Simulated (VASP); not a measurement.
Set up this calculation in VASP 6.6.1, as the native input.

* Task: single point
* Functional: PBE
* Potentials or basis: VASP PAW PBE potentials, release 64 (Yb, Lu, Ti_sv)
* Cutoff: 520 eV
* k mesh: 4 × 4 × 4
* Occupations: gaussian, width 0.1 eV
* Spin: no spin polarisation
* Dipole correction: no
* Further INCAR settings: ALGO = Normal; EDIFF = 1e-07; NBANDS = 62

The structure of Yb3LuTi lies in POSCAR:

```
Yb3LuTi
1.0
    4.8130428300      0.0000000000      0.0000000000
    0.0000000000      4.8130428300      0.0000000000
    0.0000000000      0.0000000000      4.8130428300
Yb Lu Ti
3 1 1
Direct
    0.5000000000      0.0000000000      0.0000000000
    0.0000000000      0.5000000000      0.0000000000
    0.0000000000      0.0000000000      0.5000000000
    0.5000000000      0.5000000000      0.5000000000
    0.0000000000      0.0000000000      0.0000000000
```

The cell was generated, and may not be a known phase.

These files were run (other wordings do the same):

INCAR

```
ALGO = Normal
EDIFF = 1E-7
ENCUT = 520
GGA = PE
ISIF = 2
ISMEAR = 0
LASPH = True
LCHARG = True
LELF = True
LREAL = False
LVHAR = True
LWAVE = False
NBANDS = 62
NELM = 100
PREC = Accurate
SIGMA = 0.1
```

KPOINTS

```
k-points
0
Gamma
  4 4 4
```

Potentials or basis: VASP PAW PBE potentials, release 64 (Yb, Lu, Ti_sv).

Launch:

```sh
$ cat potpaw_PBE.64/Yb/POTCAR potpaw_PBE.64/Lu/POTCAR potpaw_PBE.64/Ti_sv/POTCAR > POTCAR
$ mpirun -np 1 vasp_std > vasp.out
```

Results of the run:

The pressure is 17.9 GPa and the band gap on the k mesh is zero (an odd number of electrons rules out a gap without spin polarisation).

Caveat: the cell stands under pressure; spin-orbit coupling is left out, which moves the levels of the heavy elements.

It took 5.4 min on 1 thread of Oxide Virtual Turin-like Processor, with other jobs on the host, peak memory 0.23 GiB.
